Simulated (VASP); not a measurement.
# SrO (P6_3/mmc) in VASP: single point with PBE

Aim: the single point of SrO with PBE.

Everything below comes from runs of VASP 6.6.1. Logs are shortened: lines on timing, memory, paths and dates and some standing lists are left out, and cuts for length are marked.

**1. The cell of the first run**

Symmetry: P6_3/mmc, No. 194, hexagonal system. The conventional cell has a = 3.553 Å, b = 3.553 Å, c = 6.217 Å, α = 90.00°, β = 90.00°, γ = 120.00°. Within 3.4 Å of Sr (site symmetry -6m2) lie 6 O at 2.57 Å. O (site symmetry -3m) has 6 Sr at 2.57 Å and 2 O at 3.11 Å within 3.4 Å.

**2. Single point, PBE**

Input file INCAR:

```
SYSTEM = SrO
  PREC = Accurate
  ENCUT = 520
  EDIFF = 1E-6
  ISMEAR = 0
  SIGMA = 0.1
  LREAL = Auto
  LASPH = .True.
  NELM = 80
  ALGO = Normal
  ISIF = 2
  LWAVE = .False.
  LCHARG = .False.
  GGA = PE
  ISYM = 0
  NBANDS = 78
```

Input file KPOINTS:

```
Automatic mesh
0
Gamma
  2 2 2
  0.5 0.5 0.5
```

Input file POSCAR:

```
SrO
1.0
   -7.1065761804      0.0000000000      0.0000000000
   -3.5532880902     -6.1544755062      0.0000000000
   -3.5532880902      0.0000000000      6.2173039800
Sr O
8 8
Direct
    0.5416666667      0.1666666667      0.2500000000
    0.0416666667      0.1666666667      0.2500000000
    0.5416666667      0.6666666667      0.2500000000
    0.0416666667      0.6666666667      0.2500000000
    0.9583333333      0.3333333333      0.7500000000
    0.4583333333      0.3333333333      0.7500000000
    0.9583333333      0.8333333333      0.7500000000
    0.4583333333      0.8333333333      0.7500000000
    0.5000000000      0.5000000000      0.0000000000
    0.0000000000      0.5000000000      0.0000000000
    0.5000000000      0.0000000000      0.0000000000
    0.0000000000      0.0000000000      0.0000000000
    0.2500000000      0.5000000000      0.5000000000
    0.7500000000      0.5000000000      0.5000000000
    0.2500000000      0.0000000000      0.5000000000
    0.7500000000      0.0000000000      0.5000000000
```

Potentials or basis: VASP PAW PBE potentials, release 64 (Sr_sv, O).

The run is started by

```bash
cat potpaw_PBE.64/Sr_sv/POTCAR potpaw_PBE.64/O/POTCAR > POTCAR
mpirun -np 1 vasp_std > vasp.out
```

OUTCAR:

```text
SYSTEM = SrO
   PREC = Accurate
   ENCUT = 520
   EDIFF = 1E-6
   ISMEAR = 0
   LREAL = Auto
   LASPH = .True.
   NELM = 80
   ISIF = 2
   GGA = PE
   ISYM = 0

 ion  position               nearest neighbor table
   1  0.542  0.167  0.250-  12 2.57  16 2.57  13 2.57   9 2.57  15 2.57  11 2.57   2 3.55   2 3.55
                             3 3.55   4 3.55   3 3.55   4 3.55   6 3.72   5 3.72   6 3.72   5 3.72
   2  0.042  0.167  0.250-  11 2.57  15 2.57  14 2.57  10 2.57  12 2.57  16 2.57   1 3.55   1 3.55
                             3 3.55   4 3.55   4 3.55   3 3.55   5 3.72   6 3.72   5 3.72   6 3.72
   3  0.542  0.667  0.250-  10 2.57  14 2.57  11 2.57  15 2.57   9 2.57  13 2.57   4 3.55   4 3.55
                             1 3.55   2 3.55   2 3.55   1 3.55   8 3.72   7 3.72   8 3.72   7 3.72
   4  0.042  0.667  0.250-   9 2.57  13 2.57  12 2.57  16 2.57  14 2.57  10 2.57   3 3.55   3 3.55
                             1 3.55   2 3.55   1 3.55   2 3.55   7 3.72   8 3.72   7 3.72   8 3.72
   5  0.958  0.333  0.750-   9 2.57  14 2.57  12 2.57  15 2.57  10 2.57  13 2.57   6 3.55   6 3.55
                             7 3.55   8 3.55   7 3.55   8 3.55   1 3.72   2 3.72   2 3.72   1 3.72
   6  0.458  0.333  0.750-  10 2.57  13 2.57  11 2.57  16 2.57  14 2.57   9 2.57   5 3.55   5 3.55
                             7 3.55   8 3.55   8 3.55   7 3.55   2 3.72   1 3.72   2 3.72   1 3.72
   7  0.958  0.833  0.750-  11 2.57  16 2.57  13 2.57  10 2.57  15 2.57  12 2.57   8 3.55   8 3.55
                             5 3.55   6 3.55   6 3.55   5 3.55   3 3.72   4 3.72   4 3.72   3 3.72
   8  0.458  0.833  0.750-  12 2.57  15 2.57  14 2.57   9 2.57  11 2.57  16 2.57   7 3.55   7 3.55
                             5 3.55   6 3.55   5 3.55   6 3.55   4 3.72   3 3.72   4 3.72   3 3.72
   9  0.500  0.500  0.000-   4 2.57   5 2.57   1 2.57   8 2.57   6 2.57   3 2.57
  10  0.000  0.500  0.000-   3 2.57   6 2.57   2 2.57   7 2.57   4 2.57   5 2.57
  11  0.500  0.000  0.000-   2 2.57   7 2.57   6 2.57   3 2.57   1 2.57   8 2.57
  12  0.000  0.000  0.000-   1 2.57   8 2.57   5 2.57   4 2.57   7 2.57   2 2.57
  13  0.250  0.500  0.500-   4 2.57   6 2.57   1 2.57   7 2.57   3 2.57   5 2.57
  14  0.750  0.500  0.500-   3 2.57   5 2.57   2 2.57   8 2.57   6 2.57   4 2.57
  15  0.250  0.000  0.500-   2 2.57   8 2.57   5 2.57   3 2.57   7 2.57   1 2.57
  16  0.750  0.000  0.500-   1 2.57   7 2.57   6 2.57   4 2.57   2 2.57   8 2.57

IMPORTANT INFORMATION: All symmetrisations will be switched off!
NOSYMM: (Re-)initialisation of all symmetry stuff for point group C_1.

----------------------------------------------------------------------------------------

                                     Primitive cell

  volume of cell :     271.9278

  direct lattice vectors                    reciprocal lattice vectors
    -7.106576180  0.000000000  0.000000000    -0.140714737  0.081241691 -0.080420710
    -3.553288090 -6.154475506  0.000000000     0.000000000 -0.162483383  0.000000000
    -3.553288090  0.000000000  6.217303980     0.000000000  0.000000000  0.160841420

  length of vectors
     7.106576180  7.106576180  7.161056139     0.181296278  0.162483383  0.160841420

  position of ions in fractional coordinates (direct lattice)
     0.541666667  0.166666667  0.250000000
     0.041666667  0.166666667  0.250000000
     0.541666667  0.666666667  0.250000000
     0.041666667  0.666666667  0.250000000
     0.958333333  0.333333333  0.750000000
     0.458333333  0.333333333  0.750000000
[... 8 lines left out ...]
     0.250000000  0.000000000  0.500000000
     0.750000000  0.000000000  0.500000000

  ion indices of the primitive-cell ions
   primitive index   ion index
                 1           1
                 2           2
                 3           3
                 4           4
                 5           5
                 6           6
[... 8 lines left out ...]
                15          15
                16          16

----------------------------------------------------------------------------------------

 KPOINTS: Automatic mesh

Automatic generation of k-mesh.
 Grid dimensions read from file:
 generate k-points for:    2    2    2

 Generating k-lattice:

  Cartesian coordinates                     Fractional coordinates (reciprocal lattice)
    -0.070357369  0.040620846 -0.040210355     0.500000000  0.000000000  0.000000000
     0.000000000 -0.081241691  0.000000000     0.000000000  0.500000000  0.000000000
     0.000000000  0.000000000  0.080420710     0.000000000  0.000000000  0.500000000

  Length of vectors
     0.090648139  0.081241691  0.080420710

  Shift w.r.t. Gamma in fractional coordinates (k-lattice)
     0.500000000  0.500000000  0.500000000

 Subroutine IBZKPT returns following result:
 ===========================================

 Found     16 irreducible k-points:

 Following reciprocal coordinates:
            Coordinates               Weight
  0.250000  0.250000  0.250000      2.000000
  0.250000  0.000000  0.000000      2.000000
 -0.250000  0.000000 -0.250000      2.000000
 -0.250000 -0.250000  0.000000      2.000000
 -0.250000  0.250000  0.250000      2.000000
 -0.250000  0.500000  0.500000      2.000000
[... 8 lines left out ...]
  0.250000  0.000000 -0.250000      2.000000
  0.250000  0.250000  0.500000      2.000000
   k-points           NKPTS =     16   k-points in BZ     NKDIM =     16   number of bands    NBANDS=     78
   number of dos      NEDOS =    301   number of ions     NIONS =     16
   total plane-waves  NPLWV = 157464
   dimension x,y,z NGX =    54 NGY =   54 NGZ =   54
   dimension x,y,z NGXF=   108 NGYF=  108 NGZF=  108
   ions per type =               8   8
   NGX,Y,Z   is equivalent  to a cutoff of  12.63, 12.63, 12.54 a.u.
   NGXF,Y,Z  is equivalent  to a cutoff of  25.26, 25.26, 25.07 a.u.
 SYSTEM =  SrO
   PREC   = accura    normal or accurate (medium, high low for compatibility)
   ISTART =      0    job   : 0-new  1-cont  2-samecut
   ICHARG =      2    charge: 1-file 2-atom 10-const
   ISPIN  =      1    spin polarized calculation?
   LNONCOLLINEAR =      F non collinear calculations
   LSORBIT =      F    spin-orbit coupling
   LASPH  =      T    aspherical Exc in radial PAW
   ENCUT  =  520.0 eV  38.22 Ry    6.18 a.u.  13.21 13.21 13.31*2*pi/ulx,y,z
   NELM   =     80;   NELMIN=  2; NELMDL= -5     # of ELM steps
   EDIFF  = 0.1E-05   stopping-criterion for ELM
   LREAL  =      T    real-space projection
   EDIFFG = 0.1E-04   stopping-criterion for IOM
   NSW    =      0    number of steps for IOM
   IBRION =     -1    ionic relax: 0-MD 1-quasi-New 2-CG
   NFREE  =      0    steps in history (QN), initial steepest desc. (CG)
   ISIF   =      2    stress and relaxation
   ISYM   =      0    0-nonsym 1-usesym 2-fastsym
   POTIM  = 0.5000    time-step for ionic-motion
   TEBEG  =    0.0;   TEEND  =   0.0 temperature during run
   PSTRESS=    0.0 pullay stress
   NELECT =     128.0000    total number of electrons
   NUPDOWN=      -1.0000    fix difference up-down
   EMIN   =  10.00;   EMAX   =-10.00  energy-range for DOS
   EFERMI =   0.00;   METHOD = LEGACY
   ISMEAR =     0;   SIGMA  =   0.10  broadening in eV -4-tet -1-fermi 0-gaus
   EFERMI_NEDOS =   21; number of points for ismear=-14 and -15
   IALGO  =     38    algorithm
   IMIX   =      4    mixing-type and parameters
     AMIX     =   0.40;   BMIX     =  1.00
     AMIX_MAG =   1.60;   BMIX_MAG =  1.00
  volume/ion in A,a.u.               =      17.00       114.69
  Fermi-wavevector in a.u.,A,eV,Ry     =   1.273484  2.406537 22.065419  1.621763
  Thomas-Fermi vector in A             =   2.406305
   LORBIT       =      0    0 simple, 1 ext, 2 COOP (PROOUT), +10 PAW based schemes
   GGA     = PE    functional components
   LHFCALC =     F    Hartree Fock is set to
   AEXX    =    0.0000 exact exchange contribution
   IVDW    =     0    specifies the selected vdW correction
   LEPSILON=     F    determine dielectric tensor
   LRPA    =     F    only Hartree local field effects (RPA)
 non-spin polarized calculation
 Gauss-broadening in eV      SIGMA  =   0.10
  energy-cutoff  :      520.00
  volume of cell :      271.93
 maximum number of plane-waves:      7333
 NGX is ok and might be reduce to    54

 number of electron     127.9999999 magnetization

 Free energy of the ion-electron system (eV)
  ---------------------------------------------------
  ext. energy  EPLUGINS =         0.00000000
  ---------------------------------------------------
  free energy    TOTEN  =       -94.95789872 eV

  energy without entropy =      -94.95789872  energy(sigma->0) =      -94.95789872

 E-fermi :   2.4680     XC(G=0): -10.0209

 val. band max:        1.9912824227   @ k =   0.2500   0.2500   0.2500
 cond. band min:       5.5022391832   @ k =   0.2500   0.2500   0.5000
 fundamental gap:      3.5109567605
 Fermi energy:         2.4679902052

 k-point     1 :       0.2500    0.2500    0.2500
  band No.  band energies     occupation
      1     -30.7556      2.00000
      2     -30.6634      2.00000
      3     -30.6395      2.00000
      4     -30.6281      2.00000
      5     -30.6207      2.00000
      6     -30.6195      2.00000
[... 68 lines left out ...]
     75       8.5465      0.00000
     76       8.6768      0.00000

 k-point     2 :       0.2500    0.0000    0.0000
  band No.  band energies     occupation
      1     -30.7556      2.00000
      2     -30.6634      2.00000
      3     -30.6395      2.00000
      4     -30.6281      2.00000
      5     -30.6207      2.00000
      6     -30.6195      2.00000
[... 68 lines left out ...]
     75       8.5465      0.00000
     76       8.6768      0.00000

 k-point     3 :      -0.2500    0.0000   -0.2500
  band No.  band energies     occupation
      1     -30.7556      2.00000
      2     -30.6634      2.00000
      3     -30.6395      2.00000
      4     -30.6281      2.00000
      5     -30.6207      2.00000
      6     -30.6195      2.00000
[... 1016 lines left out ...]
     75       8.5205      0.00000
     76       8.5751      0.00000

 k-point    16 :       0.2500    0.2500    0.5000
  band No.  band energies     occupation
      1     -30.7289      2.00000
      2     -30.6907      2.00000
      3     -30.6527      2.00000
      4     -30.6281      2.00000
      5     -30.6195      2.00000
      6     -30.6074      2.00000
[... 68 lines left out ...]
     75       8.5205      0.00000
     76       8.5751      0.00000
 [bands above 76 left out]

------------------------ aborting loop because EDIFF is reached ----------------------------------------

  FORCE on cell =-STRESS in cart. coord.  units (eV):
  Direction    XX          YY          ZZ          XY          YZ          ZX
  --------------------------------------------------------------------------------------
  -------------------------------------------------------------------------------------
  Total        3.5539208      3.5980892      3.2012050      0.0000431      0.0004466     -0.0000347
  in kB       20.9394255     21.1996625     18.8612512      0.0002541      0.0026312     -0.0002042
  external PRESSURE =      20.3334464 kB  Pullay stress =       0.0000000 kB

 VOLUME and BASIS-vectors are now :
 -----------------------------------------------------------------------------
  energy-cutoff  :      520.00
  volume of cell :      271.93
      direct lattice vectors                 reciprocal lattice vectors
    -7.106576180  0.000000000  0.000000000    -0.140714737  0.081241691 -0.080420710
    -3.553288090 -6.154475506  0.000000000     0.000000000 -0.162483383  0.000000000
    -3.553288090  0.000000000  6.217303980     0.000000000  0.000000000  0.160841420

 POSITION                                       TOTAL-FORCE (eV/Angst)
 -----------------------------------------------------------------------------------
     -5.32993     -1.02575      1.55433         0.000008     -0.000366     -0.001081
     -1.77664     -1.02575      1.55433        -0.000015     -0.000361     -0.001075
     -7.10658     -4.10298      1.55433        -0.000003     -0.000369     -0.001083
     -3.55329     -4.10298      1.55433         0.000005     -0.000365     -0.001071
    -10.65986     -2.05149      4.66298         0.000001      0.000365      0.001079
     -7.10658     -2.05149      4.66298         0.000001      0.000367      0.001071
[... 8 lines left out ...]
     -3.55329      0.00000      3.10865         0.000000      0.000002      0.000001
     -7.10658      0.00000      3.10865         0.000002     -0.000001      0.000001
 -----------------------------------------------------------------------------------
    total drift:                                0.000000     -0.000004     -0.000003

  FREE ENERGIE OF THE ION-ELECTRON SYSTEM (eV)
  ---------------------------------------------------
  free  energy   TOTEN  =       -94.9578987159 eV

  energy  without entropy=      -94.9578987159  energy(sigma->0) =      -94.95789872
```

It took 14 min on 1 thread of Intel Xeon Platinum 8259CL at 2.50GHz (Skylake/Cascade Lake), shared host; peak memory 0.5 GiB.

Results:

```yaml
Free_energy: -94.9579 eV
Pressure: 2.0 GPa
Band_gap_on_the_k_mesh: 3.51 eV
```

Stress tensor (GPa, compression positive):
```
2.09 0.00 0.00
0.00 2.12 0.00
0.00 0.00 1.89
```

Caveat: the k points lie up to 0.57 Å⁻¹ apart; a shifted mesh leaves out Γ, where band edges can lie. A k mesh can miss the band edges.
